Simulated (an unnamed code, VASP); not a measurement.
TaN in VASP and in the unnamed code

INCAR

```
SYSTEM = TaN
PREC     = Accurate       ! precision mode
ENCUT    = 520            ! plane-wave cutoff, eV
EDIFF    = 1E-6           ! SCF threshold, eV
ISMEAR   = 0              ! smearing method
SIGMA    = 0.1            ! smearing width, eV
LREAL    = .FALSE.        ! projectors in reciprocal space
LASPH    = .TRUE.         ! aspherical terms in the spheres
NELM     = 150            ! most SCF steps
ALGO     = Normal         ! electronic algorithm
ISIF     = 2              ! what is computed and relaxed
LWAVE    = .FALSE.        ! write WAVECAR
LCHARG   = .FALSE.        ! write CHGCAR
ISPIN    = 2              ! spin polarisation
MAGMOM   = 1 1 1 0 0 0    ! initial moments
LORBIT   = 11             ! projections on sites
LMAXMIX  = 4              ! l up to which the mixer works
GGA      = PE             ! functional
NBANDS   = 37             ! bands
```

Contents of KPOINTS:

```
regular mesh
0
G
  4 4 6
  0 0 0
```

Contents of POSCAR:

```
TaN
1.0
    2.6582266300     -4.4479557200      0.0000000000
    2.6582266300      4.4479557200      0.0000000000
    0.0000000000      0.0000000000      2.8685001300
Ta N
3 3
Direct
    0.0000000000      0.0000000000      0.0000000000
    0.7089308000      0.2910692000      0.5000000000
    0.2910692000      0.7089308000      0.5000000000
    0.5000000000      0.5000000000      0.0000000000
    0.0000000000      0.5000000000      0.0000000000
    0.5000000000      0.0000000000      0.0000000000
```

Input for the unnamed code:

```yaml
crystal:
  lattice:
    - [2.65822663, -4.44795572, 0.0]
    - [2.65822663, 4.44795572, 0.0]
    - [0.0, 0.0, 2.86850013]
  atoms:
    - { symbol: Ta, position: [0.0, 0.0, 0.0], spin: 1.0 }
    - { symbol: Ta, position: [0.7089308, 0.2910692, 0.5], spin: 1.0 }
    - { symbol: Ta, position: [0.2910692, 0.7089308, 0.5], spin: 1.0 }
    - { symbol: "N", position: [0.5, 0.5, 0.0] }
    - { symbol: "N", position: [0.0, 0.5, 0.0] }
    - { symbol: "N", position: [0.5, 0.0, 0.0] }
basis:
  ecutwfc: 420
kpoints:
  mp_grid: { grid: [4, 4, 6] }
hamiltonian:
  xc: pbe
scf:
  occupations: { method: gaussian, width: 0.1 }
  lower_state_search: "off"
output:
  forces: true
  stress: true
  eigenvalues: true
  populations: true
magnetization:
  spin_polarized: true
```

Alike in both runs: task single point; functional PBE; k mesh 4 × 4 × 6; occupations gaussian, width 0.1 eV; collinear spin.

|  | VASP | unnamed code |
| --- | --- | --- |
| version | VASP 6.6.1 | unnamed code |
| potentials or method | VASP PAW PBE potentials, release 64 (Ta_pv, N) | scalar-relativistic, plane waves, PAW |
| plane-wave cutoff (eV) | 520 | 420 |
| valence electrons in the cell | 48 | 54 |

```csv
,VASP,unnamed code,unnamed code less VASP
gap on the k mesh at the Fermi level (eV),none,none,-
rms of the force components (eV/Å),2.507,2.505,-0.0018
net moment per atom (μB),0.00,0.00,0.000
```

Atom by atom the forces differ by 0.002 eV/Å (rms over components). A gap of «none» marks a metal or a gap that the smearing closes. VASP's potentials hold 48 valence electrons a cell and the unnamed code's 54, so a difference there can come from the potentials and not from the codes. The unnamed code's warnings: seeded moment not kept.

The k mesh is coarse, so the values compare programs but aren't converged. Neither program's run includes spin-orbit coupling.

How long it took:

|  | VASP | unnamed code |
| --- | --- | --- |
| wall time | not given | 29 s |
| run on | 1 core | 1 thread |
| processor | Intel Xeon 8259CL | Intel Xeon at 2.5 GHz (Skylake/Cascade Lake) |
| launch command | `mpirun -np 1 vasp_std > vasp.out` | `dft run input.yaml --threads 1 --pin off --max-ram 2560MiB --backend cpu --events-out ev --progress --plain --runs-dir out` |

Each run was timed once on a host shared with other jobs, which can slow it. A time includes anything else that the run computed. The unnamed code was a development build. These times show the scale of the cost.
